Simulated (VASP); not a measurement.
# NbTe (P-6m2) in VASP: notebook

NbTe is run at these levels: BLYP+D3(BJ), BLYP+D4, PBE0; tasks: relaxation of cell and atoms, single point.

Everything below comes from runs of VASP 6.6.1. Logs are shortened: lines on timing, memory, paths and dates and some standing lists are left out, and cuts for length are marked.

## Step 1: The cell of the first run

Symmetry: P-6m2, No. 187, hexagonal system. Conventional cell: a = 3.703 Å, b = 3.703 Å, c = 3.694 Å, α = 90.00°, β = 90.00°, γ = 120.00°. Te (site symmetry -6m2) has 6 Nb at 2.83 Å and 8 Te at 3.69 to 3.70 Å within 3.8 Å. Nb (site symmetry -6m2) has 6 Te at 2.83 Å and 8 Nb at 3.69 to 3.70 Å within 3.8 Å.

## Step 2: Relaxation of cell and atoms, BLYP+D3(BJ)

INCAR

```
SYSTEM = NbTe
AGGAC = 1.0
AGGAX = 1.0
ALDAC = 0.0
ALDAX = 1.0
ALGO = Normal
EDIFF = 1E-6
EDIFFG = -0.01
ENCUT = 600
GGA = B5
IBRION = 2
ISIF = 3
ISMEAR = -1
IVDW = 12
LASPH = .TRUE.
LCHARG = .FALSE.
LREAL = .FALSE.
LWAVE = .FALSE.
NELM = 80
NSW = 60
PREC = Accurate
SIGMA = 0.05
VDW_A1 = 0.4298
VDW_A2 = 4.2359
VDW_S6 = 1.0
VDW_S8 = 2.6996
```

KPOINTS

```
k-points
0
G
  8 8 7
  0 0 0
```

POSCAR

```
NbTe
1.0
    3.7029743866      0.0000000000      0.0000000000
   -1.8514871933      3.2068698884      0.0000000000
    0.0000000000      0.0000000000      3.6942110000
Te Nb
1 1
Direct
    0.6666666667      0.3333333333      0.0000000000
    0.0000000000      0.0000000000      0.5000000000
```

Potentials or basis: VASP PAW PBE potentials, release 64 (Te, Nb_sv).

Run with:

```sh
$ cat potpaw_PBE.64/Te/POTCAR potpaw_PBE.64/Nb_sv/POTCAR > POTCAR
$ mpirun -np 1 vasp_std > vasp.out
```

OUTCAR:

```text
SYSTEM = NbTe
   EDIFF = 1E-6
   EDIFFG = -0.01
   ENCUT = 600
   GGA = B5
   IBRION = 2
   ISIF = 3
   ISMEAR = -1
   IVDW = 12
   LASPH = .TRUE.
   LREAL = .FALSE.
   NELM = 80
   NSW = 60
   PREC = Accurate
 IVDW          = 12

 ion  position               nearest neighbor table
   1  0.667  0.333  0.000-   2 2.83   2 2.83   2 2.83   2 2.83   2 2.83   2 2.83
   2  0.000  0.000  0.500-   1 2.83   1 2.83   1 2.83   1 2.83   1 2.83   1 2.83

  LATTYP: Found a hexagonal cell.
 ALAT       =     3.7029743866
 C/A-ratio  =     0.9976334196

  Lattice vectors:

 A1 = (   3.7029743866,   0.0000000000,   0.0000000000)
 A2 = (  -1.8514871933,   3.2068698884,   0.0000000000)
 A3 = (   0.0000000000,   0.0000000000,   3.6942110000)

Analysis of symmetry for initial positions (statically):
=====================================================================
 Subroutine PRICEL returns:
 Original cell was already a primitive cell.

 Routine SETGRP: Setting up the symmetry group for a
 hexagonal supercell.

 Subroutine GETGRP returns: Found 12 space group operations
 (whereof 12 operations were pure point group operations)
 out of a pool of 24 trial point group operations.

The static configuration has the point symmetry D_3h.

Analysis of symmetry for dynamics (positions and initial velocities):
=====================================================================
 Subroutine PRICEL returns:
 Original cell was already a primitive cell.

 Routine SETGRP: Setting up the symmetry group for a
 hexagonal supercell.

 Subroutine GETGRP returns: Found 12 space group operations
 (whereof 12 operations were pure point group operations)
 out of a pool of 24 trial point group operations.

The dynamic configuration has the point symmetry D_3h.

 Subroutine INISYM returns: Found 12 space group operations
 (whereof 12 operations are pure point group operations),
 and found     1 'primitive' translations

----------------------------------------------------------------------------------------

                                     Primitive cell

  volume of cell :      43.8686

  direct lattice vectors                    reciprocal lattice vectors
     3.702974387  0.000000000  0.000000000     0.270053178  0.155915275  0.000000000
    -1.851487193  3.206869888  0.000000000     0.000000000  0.311830550  0.000000000
     0.000000000  0.000000000  3.694211000     0.000000000  0.000000000  0.270693796

  length of vectors
     3.702974387  3.702974387  3.694211000     0.311830550  0.311830550  0.270693796

  position of ions in fractional coordinates (direct lattice)
     0.666666667  0.333333333  0.000000000
     0.000000000  0.000000000  0.500000000

  ion indices of the primitive-cell ions
   primitive index   ion index
                 1           1
                 2           2

----------------------------------------------------------------------------------------

[... 72 lines left out ...]
   NSW    =     60    number of steps for IOM
   IBRION =      2    ionic relax: 0-MD 1-quasi-New 2-CG
   NFREE  =      1    steps in history (QN), initial steepest desc. (CG)
   ISIF   =      3    stress and relaxation
   ISYM   =      2    0-nonsym 1-usesym 2-fastsym
   POTIM  = 0.5000    time-step for ionic-motion
   TEBEG  =    0.0;   TEEND  =   0.0 temperature during run
   PSTRESS=    0.0 pullay stress
   NELECT =      19.0000    total number of electrons
   NUPDOWN=      -1.0000    fix difference up-down
   EMIN   =  10.00;   EMAX   =-10.00  energy-range for DOS
   EFERMI =   0.00;   METHOD = LEGACY
   ISMEAR =    -1;   SIGMA  =   0.05  broadening in eV -4-tet -1-fermi 0-gaus
   EFERMI_NEDOS =   21; number of points for ismear=-14 and -15
   IALGO  =     38    algorithm
   IMIX   =      4    mixing-type and parameters
     AMIX     =   0.40;   BMIX     =  1.00
     AMIX_MAG =   1.60;   BMIX_MAG =  1.00
  volume/ion in A,a.u.               =      21.93       148.02
  Fermi-wavevector in a.u.,A,eV,Ry     =   1.238630  2.340671 20.874103  1.534203
  Thomas-Fermi vector in A             =   2.373147
   LORBIT       =      0    0 simple, 1 ext, 2 COOP (PROOUT), +10 PAW based schemes
   GGA     = B5    functional components
   LHFCALC =     F    Hartree Fock is set to
   AEXX    =    0.0000 exact exchange contribution
   IVDW    =    12    specifies the selected vdW correction
   LEPSILON=     F    determine dielectric tensor
   LRPA    =     F    only Hartree local field effects (RPA)
 conjugate gradient relaxation of ions
 non-spin polarized calculation
  energy-cutoff  :      600.00
  volume of cell :       43.87
 maximum number of plane-waves:      1509
 NGX is ok and might be reduce to    30

--------------------------------------- Ionic step        1  -------------------------------------------

 number of electron      19.0000000 magnetization

 Free energy of the ion-electron system (eV)
  ---------------------------------------------------
  ext. energy  EPLUGINS =         0.00000000
  ---------------------------------------------------
  free energy    TOTEN  =       -11.37999396 eV

  energy without entropy =      -11.36883909  energy(sigma->0) =      -11.37441652

------------------------ aborting loop because EDIFF is reached ----------------------------------------

 Edisp (eV)   -2.99979

 E8    (eV) :    -2.2829
[... 271 lines left out ...]
--------------------------------------- Ionic step        8  -------------------------------------------

 number of electron      19.0000001 magnetization

 Free energy of the ion-electron system (eV)
  ---------------------------------------------------
  ext. energy  EPLUGINS =         0.00000000
  ---------------------------------------------------
  free energy    TOTEN  =       -11.27625378 eV

  energy without entropy =      -11.26675404  energy(sigma->0) =      -11.27150391

 E-fermi :  12.1599     XC(G=0): -10.8183

 val. band max:       12.1428570778   @ k =   0.1250  -0.0000   0.2857
 cond. band min:      12.2017473246   @ k =   0.1250  -0.0000   0.0000
 fundamental gap:      0.0588902467
 Fermi energy:        12.1598764518

 k-point     1 :       0.0000    0.0000    0.0000
  band No.  band energies     occupation
      1     -43.2376      2.00000
      2     -19.5796      2.00000
      3     -19.3485      2.00000
      4     -19.3485      2.00000
      5      -2.3358      2.00000
      6       9.0056      2.00000
      7       9.0056      2.00000
      8       9.0798      2.00000
      9       9.6568      2.00000
     10      12.2563      0.25373
     11      12.2563      0.25373
     12      14.7167      0.00000
     13      14.7167      0.00000
[... 354 lines left out ...]
  band No.  band energies     occupation
      1     -43.2242      2.00000
      2     -19.6202      2.00000
      3     -19.4767      2.00000
      4     -19.3728      2.00000
      5      -0.5933      2.00000
      6       5.7919      2.00000
      7       7.0499      2.00000
      8       8.4572      2.00000
      9      10.4057      2.00000
     10      12.6897      0.00005
     11      12.7444      0.00002
     12      14.3808      0.00000
     13      15.0292      0.00000

 [... further k-points ...]

------------------------ aborting loop because EDIFF is reached ----------------------------------------

 Edisp (eV)   -3.13009

 E8    (eV) :    -2.3820
[... 25 lines left out ...]
  FREE ENERGIE OF THE ION-ELECTRON SYSTEM (eV)
  ---------------------------------------------------
  free  energy   TOTEN  =       -14.4063409641 eV

  energy  without entropy=      -14.3968412198  energy(sigma->0) =      -14.40159109

 reached required accuracy - stopping structural energy minimisation
```

CONTCAR:

```text
NbTe
   1.00000000000000
     3.6297628778805513    0.0000000000000000    0.0000000000000000
    -1.8148814389402756    3.1434668619971395   -0.0000000000000000
    -0.0000000000000000   -0.0000000000000000    3.6883060059895341
  Te              Nb
     1     1
Direct
     0.6666666667000030    0.3333333332999970    0.0000000000000000
     0.0000000000000000    1.0000000000000000    0.5000000000000000

  0.00000000E+00  0.00000000E+00  0.00000000E+00
  0.00000000E+00  0.00000000E+00  0.00000000E+00
```

It took 2.3 min on 1 thread of AMD EPYC 9R45 (Zen 5), shared host; peak memory 0.18 GiB.

What came out:

| Property | Result |
| --- | --- |
| Free energy | -14.4063 eV |
| Relaxed volume | 21.04 Å³/atom |
| Relaxed cell | a = 3.630 Å, b = 3.630 Å, c = 3.688 Å, α = 90.00°, β = 90.00°, γ = 120.00° |
| Space group after relaxing (to 0.1 Å) | P-6m2 (No. 187) |
| Energy gained by relaxing | 13.3 meV/atom |
| Ionic steps | 8 |
| Pressure after relaxing | 0.0 GPa |
| Band gap on the k mesh | zero (an odd number of electrons rules out a gap without spin polarisation) |
| Dispersion energy per atom | -1.565 eV |

The path:
```
step  energy change (eV)  largest force (eV/Å)  pressure (GPa)  volume (Å³)
   1              0.0000                0.0000           -4.46        43.87
   2              0.0214                0.0000            7.41        40.10
   3             -0.0242                0.0000            0.00        42.22
   4             -0.0242                0.0000            0.06        42.19
   5             -0.0263                0.0000            0.08        42.12
   6             -0.0266                0.0000            0.07        42.10
   7             -0.0266                0.0000            0.05        42.09
   8             -0.0266                0.0000            0.04        42.08
```

Final structure:
```
Te Nb
1.0
     3.62976    0.00000    0.00000
    -1.81488    3.14347    0.00000
     0.00000    0.00000    3.68831
Te Nb
1 1
Direct
  0.66667 0.33333 0.00000
  0.00000 0.00000 0.50000
```

Caveat: the dispersion term is far too large for a dense solid, which distorts pressure and volume; the PAW data sets were made with another functional, which shifts forces and pressure a little; spin-orbit coupling is left out, which moves the levels of the heavy elements; an odd number of electrons without spin polarisation forces a metal; a magnetic or distorted state may lie lower.

## Step 3: Relaxation of cell and atoms, BLYP+D4

INCAR

```
AGGAC = 1.0
AGGAX = 1.0
ALDAC = 0.0
ALDAX = 1.0
ALGO = Normal
EDIFF = 1E-7
EDIFFG = -0.01
ENCUT = 600
GGA = B5
IBRION = 2
ISIF = 3
ISMEAR = -1
IVDW = 13
LASPH = T
LCHARG = F
LREAL = F
LWAVE = F
NELM = 80
NSW = 60
PREC = Accurate
SIGMA = 0.05
VDW_A1 = 0.44488865
VDW_A2 = 4.0933009
VDW_S6 = 1.0
VDW_S8 = 2.34076671
```

KPOINTS

```
k-points
0
Gamma
  8 8 7
```

POSCAR is that of step 2.

Potentials or basis: VASP PAW PBE potentials, release 64 (Te, Nb_sv).

Run with:

```sh
$ cat potpaw_PBE.64/Te/POTCAR potpaw_PBE.64/Nb_sv/POTCAR > POTCAR
$ mpirun -np 1 vasp_std > vasp.out
```

Run time: 88 s. Hardware: 1 thread of AMD EPYC 9R45 (Zen 5), shared host; peak memory 0.16 GiB.

It converged, with:

| Item | Value |
| --- | --- |
| Free energy | -13.1831 eV |
| Relaxed volume | 21.98 Å³/atom |
| Relaxed cell | a = 3.701 Å, b = 3.701 Å, c = 3.706 Å, α = 90.00°, β = 90.00°, γ = 120.00° |
| Space group after relaxing (to 0.1 Å) | P-6m2 (No. 187) |
| Energy gained by relaxing | 0.1 meV/atom |
| Ionic steps | 4 |
| Pressure after relaxing | 0.0 GPa |
| Band gap on the k mesh | zero (an odd number of electrons rules out a gap without spin polarisation) |
| Dispersion energy per atom | -0.899 eV |

The path:
```
step  energy change (eV)  largest force (eV/Å)  pressure (GPa)  volume (Å³)
   1              0.0000                0.0000            0.30        43.87
   2              0.0000                0.0000           -0.46        44.13
   3             -0.0002                0.0000           -0.10        44.00
   4             -0.0003                0.0000           -0.03        43.96
```

Final structure:
```cif
data_structure
_symmetry_space_group_name_H-M 'P 1'
_symmetry_Int_Tables_number 1
_cell_length_a 3.7010
_cell_length_b 3.7010
_cell_length_c 3.7060
_cell_angle_alpha 90.000
_cell_angle_beta 90.000
_cell_angle_gamma 120.000
_cell_volume 43.96
loop_
_atom_site_label
_atom_site_type_symbol
_atom_site_fract_x
_atom_site_fract_y
_atom_site_fract_z
_atom_site_occupancy
Te1 Te 0.66667 0.33333 0.00000 1
Nb1 Nb 0.00000 0.00000 0.50000 1
```

Levels at points of the mesh, in eV from the Fermi level:
```csv
k point,band 7,band 8,band 9,band 10,band 11,band 12,band 13
"(0.00, 0.00, 0.00)",-3.14,-2.87,-2.37,0.10,0.10,2.39,2.39
"(0.50, 0.00, 0.00)",-3.86,-2.58,-2.51,-0.22,1.19,1.46,3.00
```

Caveat: the PAW data sets were made with another functional, which shifts forces and pressure a little; spin-orbit coupling is left out, which moves the levels of the heavy elements; an odd number of electrons without spin polarisation forces a metal; a magnetic or distorted state may lie lower.

[end of part 1 of 2]

The gap in the log of VASP goes by the Fermi energy; the results here count the filled bands.